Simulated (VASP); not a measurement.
# Cd2FeGe2 (I4/mmm) in VASP: notebook

Aim: see how the results for Cd2FeGe2 move with the level of theory and the settings. Levels: PBEsol, PBEsol+D4. Tasks: single point.

All numbers are computed with VASP 6.6.1; they aren't measurements. Logs are shortened: lines on timing, memory, paths and dates and some standing lists are left out, and cuts for length are marked.

### 1 The cell of the first run

Symmetry: I4/mmm, No. 139, tetragonal system. The conventional cell has a = 4.255 Å, b = 4.255 Å, c = 10.853 Å, α = 90.00°, β = 90.00°, γ = 90.00°. Within 4.3 Å of Fe (site symmetry 4/mmm) lie 10 Ge at 3.23 to 4.24 Å and 8 Cd at 3.45 Å and 4 Fe at 4.26 Å. Within 3.1 Å of Ge (site symmetry 4mm) lie 1 Ge at 2.37 Å and 4 Cd at 2.62 Å. Cd (site symmetry -4m2) has 4 Ge at 2.62 Å and 4 Cd at 3.01 Å and 4 Fe at 3.45 Å within 3.5 Å.

### 2 Single point, PBEsol

The input, INCAR:

```
SYSTEM = Cd2FeGe2
  ALGO = Normal
  EDIFF = 1E-6
  ENCUT = 600
  GGA = PS
  GGA_COMPAT = .False.
  ISIF = 2
  ISMEAR = -1
  LASPH = .True.
  LCHARG = .False.
  LREAL = .False.
  LWAVE = .False.
  NBANDS = 38
  NELM = 120
  PREC = Accurate
  SIGMA = 0.1
```

The input, KPOINTS:

```
k-points
0
Gamma
  5 5 5
  0 0 0
```

The input, POSCAR:

```
Cd2FeGe2
1.0
    0.0000000000      4.2554710000      0.0000000000
    4.2554710000      0.0000000000      0.0000000000
    2.1277350000      2.1277350000     -5.4266580000
Fe Ge Cd
1 2 2
Direct
    0.0000000000      0.0000000000      0.0000000000
    0.3910000000      0.3910000000      0.2180000000
    0.6090000000      0.6090000000      0.7820000000
    0.7500000000      0.2500000000      0.5000000000
    0.2500000000      0.7500000000      0.5000000000
```

Potentials or basis: VASP PAW PBE potentials, release 64 (Fe, Ge_d, Cd).

Launch:

```sh
$ cat potpaw_PBE.64/Fe/POTCAR potpaw_PBE.64/Ge_d/POTCAR potpaw_PBE.64/Cd/POTCAR > POTCAR
$ mpirun -np 1 vasp_std > vasp.out
```

OUTCAR:

```text
SYSTEM = Cd2FeGe2
   EDIFF = 1E-6
   ENCUT = 600
   GGA = PS
   ISIF = 2
   ISMEAR = -1
   LASPH = .True.
   LREAL = .False.
   NELM = 120
   PREC = Accurate

 ion  position               nearest neighbor table
   1  0.000  0.000  0.000-   4 3.45   5 3.45   4 3.45   5 3.45   4 3.45   5 3.45   4 3.45   5 3.45

   2  0.391  0.391  0.218-   3 2.37   4 2.62   5 2.62   5 2.62   4 2.62
   3  0.609  0.609  0.782-   2 2.37   4 2.62   5 2.62   4 2.62   5 2.62
   4  0.750  0.250  0.500-   2 2.62   3 2.62   2 2.62   3 2.62   5 3.01   5 3.01   5 3.01   5 3.01
                             1 3.45   1 3.45   1 3.45   1 3.45
   5  0.250  0.750  0.500-   2 2.62   3 2.62   2 2.62   3 2.62   4 3.01   4 3.01   4 3.01   4 3.01
                             1 3.45   1 3.45   1 3.45   1 3.45

  LATTYP: Found a body centered tetragonal cell.
 ALAT       =     4.2554710000
 C/A-ratio  =     2.5504382476

  Lattice vectors:

 A1 = (  -2.1277350000,   2.1277360000,   5.4266580000)
 A2 = (   2.1277360000,  -2.1277350000,   5.4266580000)
 A3 = (   2.1277350000,   2.1277350000,  -5.4266580000)

Analysis of symmetry for initial positions (statically):
=====================================================================
 Subroutine PRICEL returns:
 Original cell was already a primitive cell.

 Routine SETGRP: Setting up the symmetry group for a
 body centered tetragonal supercell.

 Subroutine GETGRP returns: Found 16 space group operations
 (whereof 16 operations were pure point group operations)
 out of a pool of 16 trial point group operations.

The static configuration has the point symmetry D_4h.

Analysis of symmetry for dynamics (positions and initial velocities):
=====================================================================
 Subroutine PRICEL returns:
 Original cell was already a primitive cell.

 Routine SETGRP: Setting up the symmetry group for a
 body centered tetragonal supercell.

 Subroutine GETGRP returns: Found 16 space group operations
 (whereof 16 operations were pure point group operations)
 out of a pool of 16 trial point group operations.

The dynamic configuration has the point symmetry D_4h.

 Subroutine INISYM returns: Found 16 space group operations
 (whereof 16 operations are pure point group operations),
 and found     1 'primitive' translations

----------------------------------------------------------------------------------------

                                     Primitive cell

  volume of cell :      98.2715

  direct lattice vectors                    reciprocal lattice vectors
     0.000000000  4.255471000  0.000000000     0.000000000  0.234991614  0.092137718
     4.255471000  0.000000000  0.000000000     0.234991614  0.000000000  0.092137718
     2.127735000  2.127735000 -5.426658000     0.000000000  0.000000000 -0.184275479

  length of vectors
     4.255471000  4.255471000  6.205089001     0.252409227  0.252409227  0.184275479

  position of ions in fractional coordinates (direct lattice)
     0.000000000  0.000000000  0.000000000
     0.391000000  0.391000000  0.218000000
     0.609000000  0.609000000  0.782000000
     0.750000000  0.250000000  0.500000000
     0.250000000  0.750000000  0.500000000

  ion indices of the primitive-cell ions
   primitive index   ion index
                 1           1
                 2           2
                 3           3
                 4           4
                 5           5

----------------------------------------------------------------------------------------

 KPOINTS: k-points

Automatic generation of k-mesh.
 Grid dimensions read from file:
 generate k-points for:    5    5    5

 Generating k-lattice:

  Cartesian coordinates                     Fractional coordinates (reciprocal lattice)
     0.000000000  0.046998323  0.018427544     0.200000000  0.000000000  0.000000000
     0.046998323  0.000000000  0.018427544     0.000000000  0.200000000  0.000000000
     0.000000000  0.000000000 -0.036855096     0.000000000  0.000000000  0.200000000

  Length of vectors
     0.050481845  0.050481845  0.036855096

  Shift w.r.t. Gamma in fractional coordinates (k-lattice)
     0.000000000  0.000000000  0.000000000

 Subroutine IBZKPT returns following result:
 ===========================================

 Found     18 irreducible k-points:

 Following reciprocal coordinates:
            Coordinates               Weight
  0.000000  0.000000  0.000000      1.000000
  0.200000  0.000000  0.000000      8.000000
  0.400000  0.000000  0.000000      8.000000
  0.200000  0.200000  0.000000      8.000000
  0.400000  0.200000  0.000000     16.000000
 -0.400000  0.200000  0.000000     16.000000
[... 10 lines left out ...]
  0.000000  0.000000  0.400000      2.000000
 -0.200000  0.000000  0.400000      4.000000
   k-points           NKPTS =     18   k-points in BZ     NKDIM =     18   number of bands    NBANDS=     38
   number of dos      NEDOS =    301   number of ions     NIONS =      5
   total plane-waves  NPLWV =  64800
   dimension x,y,z NGX =    36 NGY =   36 NGZ =   50
   dimension x,y,z NGXF=    72 NGYF=   72 NGZF=  100
   ions per type =               1   2   2
   NGX,Y,Z   is equivalent  to a cutoff of  14.06, 14.06, 13.40 a.u.
   NGXF,Y,Z  is equivalent  to a cutoff of  28.13, 28.13, 26.79 a.u.
 SYSTEM =  Cd2FeGe2
   PREC   = accura    normal or accurate (medium, high low for compatibility)
   ISTART =      0    job   : 0-new  1-cont  2-samecut
   ICHARG =      2    charge: 1-file 2-atom 10-const
   ISPIN  =      1    spin polarized calculation?
   LNONCOLLINEAR =      F non collinear calculations
   LSORBIT =      F    spin-orbit coupling
   LASPH  =      T    aspherical Exc in radial PAW
   ENCUT  =  600.0 eV  44.10 Ry    6.64 a.u.   8.50  8.50 12.39*2*pi/ulx,y,z
   NELM   =    120;   NELMIN=  2; NELMDL= -5     # of ELM steps
   EDIFF  = 0.1E-05   stopping-criterion for ELM
   LREAL  =      F    real-space projection
   EDIFFG = 0.1E-04   stopping-criterion for IOM
   NSW    =      0    number of steps for IOM
   IBRION =     -1    ionic relax: 0-MD 1-quasi-New 2-CG
   NFREE  =      0    steps in history (QN), initial steepest desc. (CG)
   ISIF   =      2    stress and relaxation
   ISYM   =      2    0-nonsym 1-usesym 2-fastsym
   POTIM  = 0.5000    time-step for ionic-motion
   TEBEG  =    0.0;   TEEND  =   0.0 temperature during run
   PSTRESS=    0.0 pullay stress
   NELECT =      60.0000    total number of electrons
   NUPDOWN=      -1.0000    fix difference up-down
   EMIN   =  10.00;   EMAX   =-10.00  energy-range for DOS
   EFERMI =   0.00;   METHOD = LEGACY
   ISMEAR =    -1;   SIGMA  =   0.10  broadening in eV -4-tet -1-fermi 0-gaus
   EFERMI_NEDOS =   21; number of points for ismear=-14 and -15
   IALGO  =     38    algorithm
   IMIX   =      4    mixing-type and parameters
     AMIX     =   0.40;   BMIX     =  1.00
     AMIX_MAG =   1.60;   BMIX_MAG =  1.00
  volume/ion in A,a.u.               =      19.65       132.63
  Fermi-wavevector in a.u.,A,eV,Ry     =   1.388831  2.624510 26.243611  1.928851
  Thomas-Fermi vector in A             =   2.512919
   LORBIT       =      0    0 simple, 1 ext, 2 COOP (PROOUT), +10 PAW based schemes
   GGA     = PS    functional components
   LHFCALC =     F    Hartree Fock is set to
   AEXX    =    0.0000 exact exchange contribution
   IVDW    =     0    specifies the selected vdW correction
   LEPSILON=     F    determine dielectric tensor
   LRPA    =     F    only Hartree local field effects (RPA)
 non-spin polarized calculation
  energy-cutoff  :      600.00
  volume of cell :       98.27
 maximum number of plane-waves:      3311
 NGX is ok and might be reduce to    36

 number of electron      60.0000008 magnetization

 Free energy of the ion-electron system (eV)
  ---------------------------------------------------
  ext. energy  EPLUGINS =         0.00000000
  ---------------------------------------------------
  free energy    TOTEN  =       -16.29625750 eV

  energy without entropy =      -15.96385109  energy(sigma->0) =      -16.13005429

 E-fermi :   4.2039     XC(G=0): -11.1544

 val. band max:        4.1986936965   @ k =  -0.2000  -0.2000   0.2000
 cond. band min:       4.2203267471   @ k =   0.4000   0.4000   0.2000
 fundamental gap:      0.0216330506
 Fermi energy:         4.2039202522

 k-point     1 :       0.0000    0.0000    0.0000
  band No.  band energies     occupation
      1     -20.5903      2.00000
      2     -20.4880      2.00000
      3     -20.4880      2.00000
      4     -20.4373      2.00000
      5     -20.4234      2.00000
      6     -20.4219      2.00000
[... 30 lines left out ...]
     37      10.6763      0.00000
     38      11.0266      0.00000

 k-point     2 :       0.2000    0.0000    0.0000
  band No.  band energies     occupation
      1     -20.5900      2.00000
      2     -20.4886      2.00000
      3     -20.4882      2.00000
      4     -20.4369      2.00000
      5     -20.4225      2.00000
      6     -20.4218      2.00000
[... 30 lines left out ...]
     37       9.0765      0.00000
     38       9.6790      0.00000

 k-point     3 :       0.4000    0.0000    0.0000
  band No.  band energies     occupation
      1     -20.5895      2.00000
      2     -20.4896      2.00000
      3     -20.4885      2.00000
      4     -20.4362      2.00000
      5     -20.4216      2.00000
      6     -20.4212      2.00000
[... 30 lines left out ...]
     37       8.7493      0.00000
     38      10.2167      0.00000

 k-point     4 :       0.2000    0.2000    0.0000
  band No.  band energies     occupation
      1     -20.5897      2.00000
      2     -20.4890      2.00000
      3     -20.4887      2.00000
      4     -20.4365      2.00000
      5     -20.4216      2.00000
      6     -20.4216      2.00000
[... 30 lines left out ...]
     37       9.2411      0.00000
     38      10.0490      0.00000
[... 457 lines left out ...]
      4     -20.4372      2.00000
      5     -20.4210      2.00000
      6     -20.4209      2.00000
[... 30 lines left out ...]
     37       8.7896      0.00000
     38       9.0358      0.00000

 k-point    17 :       0.0000    0.0000    0.4000
  band No.  band energies     occupation
      1     -20.5904      2.00000
      2     -20.4888      2.00000
      3     -20.4888      2.00000
      4     -20.4388      2.00000
      5     -20.4219      2.00000
      6     -20.4202      2.00000
[... 30 lines left out ...]
     37       8.8343      0.00000
     38       8.8343      0.00000

 k-point    18 :      -0.2000    0.0000    0.4000
  band No.  band energies     occupation
      1     -20.5901      2.00000
      2     -20.4893      2.00000
      3     -20.4888      2.00000
      4     -20.4381      2.00000
      5     -20.4213      2.00000
      6     -20.4204      2.00000
[... 30 lines left out ...]
     37       8.8254      0.00000
     38       9.1208      0.00000

------------------------ aborting loop because EDIFF is reached ----------------------------------------

  FORCE on cell =-STRESS in cart. coord.  units (eV):
  Direction    XX          YY          ZZ          XY          YZ          ZX
  --------------------------------------------------------------------------------------
  -------------------------------------------------------------------------------------
  Total        0.6069927      0.6069927      2.2761819      0.0000000      0.0000002      0.0000002
  in kB        9.8961518      9.8961518     37.1099035      0.0000000      0.0000034      0.0000034
  external PRESSURE =      18.9674023 kB  Pullay stress =       0.0000000 kB

 VOLUME and BASIS-vectors are now :
 -----------------------------------------------------------------------------
  energy-cutoff  :      600.00
  volume of cell :       98.27
      direct lattice vectors                 reciprocal lattice vectors
     0.000000000  4.255471000  0.000000000     0.000000000  0.234991614  0.092137718
     4.255471000  0.000000000  0.000000000     0.234991614  0.000000000  0.092137718
     2.127735000  2.127735000 -5.426658000     0.000000000  0.000000000 -0.184275479

 POSITION                                       TOTAL-FORCE (eV/Angst)
 -----------------------------------------------------------------------------------
      0.00000      0.00000      0.00000        -0.000000     -0.000000     -0.000000
      2.12774      2.12774     -1.18301         0.000000      0.000000      1.488367
      4.25547      4.25547     -4.24365        -0.000000     -0.000000     -1.488367
      2.12774      4.25547     -2.71333         0.000000      0.000000     -0.000000
      4.25547      2.12774     -2.71333        -0.000000     -0.000000      0.000000
 -----------------------------------------------------------------------------------
    total drift:                                0.000000      0.000000     -0.000000

  FREE ENERGIE OF THE ION-ELECTRON SYSTEM (eV)
  ---------------------------------------------------
  free  energy   TOTEN  =       -16.2962574957 eV

  energy  without entropy=      -15.9638510872  energy(sigma->0) =      -16.13005429
```

It took 2.1 min on 1 thread of Intel Xeon 8481C, shared host; peak memory 0.29 GiB.

What came out:

* Free energy: -16.2963 eV
* Pressure: 1.9 GPa
* Largest force: 1.488 eV/Å
* Band gap on the k mesh: zero (bands 30 and 31 overlap by 0.08 eV)

Forces on the atoms (eV/Å):
```
Fe   0.000  0.000  0.000
Ge   0.000  0.000  1.488
Ge   0.000  0.000 -1.488
Cd   0.000  0.000  0.000
Cd   0.000  0.000  0.000
```

Caveat: the PAW data sets were made with another functional, which shifts forces and pressure a little; the run has no spin polarisation. Spin polarisation is off, so any magnetic state and its effect on volume and gap are missing.

### 3 Single point, PBEsol+D4

The input, INCAR:

```
PREC     = Accurate       # precision mode
ENCUT    = 600            # plane-wave cutoff, eV
EDIFF    = 1E-6           # SCF threshold, eV
ISMEAR   = -1             # smearing method
SIGMA    = 0.1            # smearing width, eV
LREAL    = False          # projectors in reciprocal space
LASPH    = True           # aspherical terms in the spheres
NELM     = 120            # most SCF steps
ALGO     = Normal         # electronic algorithm
ISIF     = 2              # what is computed and relaxed
LWAVE    = False          # write WAVECAR
LCHARG   = False          # write CHGCAR
GGA      = PS             # functional
IVDW     = 13             # dispersion correction
NBANDS   = 38             # bands
GGA_COMPAT= False
```

The input, KPOINTS:

```
Automatic mesh
0
Gamma
  5 5 5
```

POSCAR is that of step 2.

Potentials or basis: VASP PAW PBE potentials, release 64 (Fe, Ge_d, Cd).

Launch:

```sh
$ cat potpaw_PBE.64/Fe/POTCAR potpaw_PBE.64/Ge_d/POTCAR potpaw_PBE.64/Cd/POTCAR > POTCAR
$ mpirun -np 1 vasp_std > vasp.out
```

It took 2.9 min on 1 thread of Intel Xeon 8481C, shared host; peak memory 0.28 GiB.

It converged, with:

| Quantity | Value |
| --- | --- |
| Free energy | -17.4357 eV |
| Pressure | 0.3 GPa |
| Largest force | 1.483 eV/Å |
| Band gap on the k mesh | zero (bands 30 and 31 overlap by 0.08 eV) |
| Dispersion energy per atom | -0.228 eV |

Forces on the atoms (eV/Å):
```
Fe   0.000  0.000  0.000
Ge   0.000  0.000  1.483
Ge   0.000  0.000 -1.483
Cd   0.000  0.000  0.000
Cd   0.000  0.000  0.000
```

Stress tensor (GPa, compression positive):
```
-0.62  0.00  0.00
 0.00 -0.62  0.00
 0.00  0.00  2.14
```

Levels at points of the mesh, in eV from the Fermi level:
```csv
k point,band 28,band 29,band 30,band 31,band 32,band 33
"(0.00, 0.00, 0.00)",-0.28,-0.28,-0.09,0.25,0.35,0.35
```

Caveat: the PAW data sets were made with another functional, which shifts forces and pressure a little; the run has no spin polarisation. Spin polarisation is off, so any magnetic state and its effect on volume and gap are missing.

The gap in the log of VASP goes by the Fermi energy; the results here count the filled bands.